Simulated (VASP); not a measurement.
# H3CCl in VASP: further runs, part 2 of 2

VASP 6.6.1. The steps go on from the part before.

### Step 3. Single point, PBE+D3(BJ)

File INCAR:

```
SYSTEM = H3CCl
  PREC = Accurate
  ENCUT = 520
  EDIFF = 1E-6
  ISMEAR = -1
  SIGMA = 0.05
  LREAL = Auto
  LASPH = .TRUE.
  NELM = 120
  ALGO = Normal
  ISIF = 2
  LWAVE = .FALSE.
  LCHARG = .FALSE.
  GGA = PE
  IVDW = 12
  NBANDS = 82
  GGA_COMPAT = .FALSE.
```

File KPOINTS:

```
regular mesh
0
G
  1 1 1
  0 0 0
```

File POSCAR:

```
H3CCl
1.0
    9.0287150000      0.0000000000      0.0000000000
    0.0000000000      9.0287150000      0.0000000000
    0.0000000000      0.0000000000      9.0287150000
C Cl H
8 8 24
Direct
    0.3937991176      0.6474010975      0.7026138271
    0.5673454085      0.2705589887      0.4632995947
    0.0233809573      0.0230819114      0.0200471496
    0.5047119108      0.1262970423      0.1310485490
    0.9912595535      0.0362842331      0.4882200845
   -0.0190835573      0.5850001911      0.4663232808
    0.5485608971      0.6568819594      0.1615512285
    0.9409644673      0.4668438421      0.8960522068
    0.2323475711      0.7653580825      0.7258064963
    0.6391053433      0.3906425222      0.6165329175
   -0.0549801384      0.1513393656      0.1336624315
    0.4743199891      0.0278112666     -0.0295833903
    0.8700905943      0.0051059315      0.6442998810
   -0.0506052079      0.4722045164      0.3126580028
    0.4595449076      0.6641587424      0.3355848534
    1.1232163159      0.3894241872      0.8791284253
    0.4533092472      0.6868086987      0.6059112509
    0.4660131591      0.6588645228      0.7932801069
    0.3569721716      0.5320801465      0.6926013281
    0.4550813709      0.2373759721      0.4863815061
    0.5647536776      0.3473030215      0.3739070289
    0.6413869526      0.1799591636      0.4519912302
    0.1365421325      0.0591114018     -0.0169348573
    0.0304694522     -0.0709181761      0.0897912937
   -0.0428410909      0.0097134531     -0.0765446689
    0.4674197823      0.2382066551      0.1174031964
    0.4359645863      0.0720589807      0.2205407968
    0.6157133103      0.1282796057      0.1590148764
    0.9820223587      0.1555592352      0.4620591081
    1.0985837963      0.0026692614      0.5371196233
    0.9487396601     -0.0228382444      0.3902659459
   -0.1220550211      0.5824749148      0.5346164986
    0.0720257534      0.5383268826      0.5234299676
   -0.0152181124      0.6953038168      0.4329630518
    0.5037926217      0.5646207683      0.0905112189
    0.5353696512      0.7662884475      0.1017974319
    0.6625638311      0.6243302618      0.1925855451
    0.8790508948      0.4185866981      0.8115108296
    0.8951550691      0.4457334183      1.0074080309
    0.9501573590      0.5831062338      0.8886425145
```

Potentials or basis: VASP PAW PBE potentials, release 64 (C, Cl, H).

Run with:

```console
$ cat potpaw_PBE.64/C/POTCAR potpaw_PBE.64/Cl/POTCAR potpaw_PBE.64/H/POTCAR > POTCAR
$ mpirun -np 1 vasp_gam > vasp.out
```

Run time: 3 min. Hardware: 1 thread of Intel Xeon (Emerald Rapids), shared host; peak memory 0.66 GiB.

It converged, with:

```
Free energy                : -180.4239 eV
Pressure                   : 1.1 GPa
Largest force              : 2.878 eV/Å
Band gap on the k mesh     : 5.16 eV
Dispersion energy per atom : -0.043 eV
```

Forces on the atoms (eV/Å):
```
C   -1.166  0.045 -0.930
C    0.055  1.493  1.379
C    1.940  0.149 -0.854
C   -2.516 -0.447  1.323
C   -0.220  0.457  0.619
C   -2.290 -0.971  0.947
C    0.337 -0.316 -0.933
C    0.978 -0.361  1.835
Cl   0.408 -0.245  0.081
Cl  -0.434 -0.936 -0.636
Cl  -1.006  1.806  1.084
Cl  -0.073 -0.639 -1.245
Cl  -0.442 -0.085 -0.199
Cl  -0.202 -0.547 -0.918
Cl  -0.617  0.042  0.138
Cl  -0.025  0.037  0.134
H   -0.030 -0.076 -0.323
H    0.717  0.229  1.489
H   -0.023  0.220 -0.092
H   -0.430 -0.226  0.498
H    0.202  0.375 -1.009
H    0.698 -0.747 -0.121
H   -0.668 -0.204  0.352
H    0.277 -1.500  0.114
H   -0.573 -0.413 -0.722
H   -0.376  0.768 -0.160
H    0.661  0.510 -0.524
H    2.280 -0.188  0.524
H    0.375 -0.286  0.174
H   -0.126  0.127 -0.946
H    0.385 -0.256  0.396
H    0.558 -0.362 -0.024
H    1.018  0.086  0.713
H    0.893  1.856 -0.626
H   -0.020  0.676  0.579
H    0.347 -0.941  0.562
H   -0.051  0.498 -0.580
H   -1.235 -0.656 -1.301
H    0.198 -0.403 -0.295
H    0.196  1.435 -0.501
```

Stress tensor (GPa, compression positive):
```
 0.59 -0.05  0.17
-0.05  1.22  0.44
 0.17  0.44  1.38
```

Levels at points of the mesh, in eV from the valence-band top:
```csv
k point,band 53,band 54,band 55,band 56,band 57,band 58,band 59,band 60
"(0.00, 0.00, 0.00)",-0.18,-0.14,-0.04,0.00,5.16,5.36,5.90,5.99
```

Caveat: the k points lie up to 0.70 Å⁻¹ apart.

### Step 4. Single point, PBE+D3(BJ)

File INCAR:

```
ALGO = Normal
EDIFF = 1E-6
ENCUT = 520
GGA = PE
GGA_COMPAT = False
ISIF = 2
ISMEAR = -1
IVDW = 12
LASPH = True
LCHARG = False
LREAL = Auto
LWAVE = False
NBANDS = 82
NELM = 120
PREC = Accurate
SIGMA = 0.05
```

File KPOINTS:

```
k-points
0
Gamma
  1 1 1
```

File POSCAR:

```
H3CCl
1.0
    9.0287150000      0.0000000000      0.0000000000
    0.0000000000      9.0287150000      0.0000000000
    0.0000000000      0.0000000000      9.0287150000
C Cl H
8 8 24
Direct
    0.3924367975      0.7064238931      0.7398173494
    0.5508535822      0.2261783654      0.5006803294
    0.0344345790      0.0160820227     -0.0033338077
    0.5004920412      0.0739197106      0.1340943866
    0.9996992928      0.0260169913      0.5185677032
   -0.0746285601      0.5902722591      0.4458884791
    0.5731048106      0.6408885428      0.1673992368
    0.9918687211      0.4994398428      0.8897390160
    0.2236087860      0.8018638311      0.7147417988
    0.6074286319      0.3799322495      0.6103415602
   -0.0320532878      0.1710320904      0.0863688797
    0.4440609766     -0.0011075773     -0.0379123718
    0.8443172700     -0.0119286078      0.6278966608
   -0.0698549018      0.4699893617      0.2961883280
    0.4653596885      0.7025916756      0.3169000240
    1.1557015589      0.3918608573      0.8665574226
    0.4443157193      0.6846267714      0.6349740799
    0.4664672658      0.7657678861      0.8092735234
    0.3743722113      0.6026882009      0.8012657394
    0.5502887177      0.1328206727      0.5772028467
    0.4398411070      0.2573234397      0.4569753282
    0.6351402165      0.1991202513      0.4109333388
    0.1397208794      0.0447461239     -0.0428743182
    0.0349772919     -0.0767218812      0.0793357637
   -0.0470720363     -0.0111643794     -0.1013987040
    0.5994319236      0.1506748192      0.1113225968
    0.4054065279      0.1142466010      0.1860951420
    0.5403537491     -0.0194601336      0.2027531050
    0.9791980365      0.1380152104      0.4820176515
    1.0978860225      0.0160820227      0.5811901251
    0.9897532484     -0.0427857120      0.4210565955
   -0.0950744375      0.5256008192      0.5477523656
    0.0283318280      0.6576240362      0.4482586946
   -0.1755067028      0.6523962712      0.4541620818
    0.4937911984      0.5651302539      0.1162070128
    0.5744117518      0.7310010339      0.0830904509
    0.6820128889      0.5904826988      0.2039935916
    0.9986581701      0.6116595772      0.8419027514
    0.8998844243      0.4382572714      0.8436970267
    0.9807597205      0.5194205377      1.0098336253
```

Run with:

```console
$ cat potpaw_PBE.64/C/POTCAR potpaw_PBE.64/Cl/POTCAR potpaw_PBE.64/H/POTCAR > POTCAR
$ mpirun -np 1 vasp_gam > vasp.out
```

Wall time 3.6 min (1 thread of Intel Xeon 8481C, shared host); peak memory 0.66 GiB.

It converged, with:

```yaml
Free_energy: -180.3179 eV
Pressure: 0.5 GPa
Largest_force: 3.339 eV/Å
Band_gap_on_the_k_mesh: 5.08 eV
Dispersion_energy_per_atom: -0.042 eV
```

Forces on the atoms (eV/Å):
```
C   -0.187 -1.142  0.424
C    0.339 -0.134 -0.704
C   -2.552 -1.974 -0.860
C    2.923 -0.694 -0.584
C   -1.294  0.707 -1.013
C    0.330  0.013  1.602
C   -0.228 -0.161 -0.963
C    0.188  0.742  0.759
Cl  -0.040  0.002  0.023
Cl   0.340  0.277  0.003
Cl  -0.887  1.069  0.988
Cl  -0.077 -0.043 -0.374
Cl  -0.804 -0.521  0.819
Cl  -0.066 -0.481 -0.686
Cl  -0.150  0.543  1.047
Cl   0.184  0.306 -0.388
H    0.121 -0.144 -0.658
H    0.598  1.079  0.477
H   -0.386 -0.041 -0.408
H   -0.376 -0.203 -0.075
H    0.563 -0.491  0.059
H   -0.849  0.590  0.769
H    1.553 -0.030 -0.651
H    0.221  0.428 -0.755
H    1.444  0.274  1.507
H   -1.496 -0.547  0.496
H   -1.251  1.280  0.741
H    0.015  0.224 -0.183
H    0.421  0.630 -0.205
H    1.121 -0.233  0.506
H    0.461 -0.473 -0.254
H    0.963 -0.246 -0.047
H   -0.601 -0.273  0.201
H   -0.584  1.030 -0.891
H    0.582 -0.806 -0.174
H    0.753 -0.143  0.576
H   -1.035  0.553 -0.518
H    0.368 -0.380 -0.375
H   -0.379 -0.230 -0.042
H   -0.244 -0.357 -0.188
```

Stress tensor (GPa, compression positive):
```
 0.07 -0.11 -0.67
-0.11  0.98  0.95
-0.67  0.95  0.58
```

Levels at points of the mesh, in eV from the valence-band top:
| k point | band 53 | band 54 | band 55 | band 56 | band 57 | band 58 | band 59 | band 60 |
| --- | --- | --- | --- | --- | --- | --- | --- | --- |
| (0.00, 0.00, 0.00) | -0.45 | -0.38 | -0.18 | 0.00 | 5.08 | 5.33 | 5.62 | 5.80 |

Caveat: the k points lie up to 0.70 Å⁻¹ apart; the atoms stand as in a frame of molecular dynamics.

### Step 5. Summary

| cell | gap on the mesh (eV) | pressure (GPa) | largest force (eV/Å) |
| --- | --- | --- | --- |
| as given, atomic positions A | 5.37 | -0.5 | 0.29 |
| as given, atomic positions B | 5.16 | 1.1 | 2.88 |
| as given, atomic positions C | 5.08 | 0.5 | 3.34 |

Alike in all rows: task single point; level PBE+D3(BJ); potentials or basis VASP PAW PBE potentials, release 64 (C, Cl, H); no spin polarisation; k mesh 1 × 1 × 1; cutoff (eV) 520; smearing fermi-dirac 0.05 eV.

Caveats: all runs use coarse meshes; the atoms stand as in a frame of molecular dynamics (at least some runs).

Absolute energies hang on the potentials; compare differences alone.
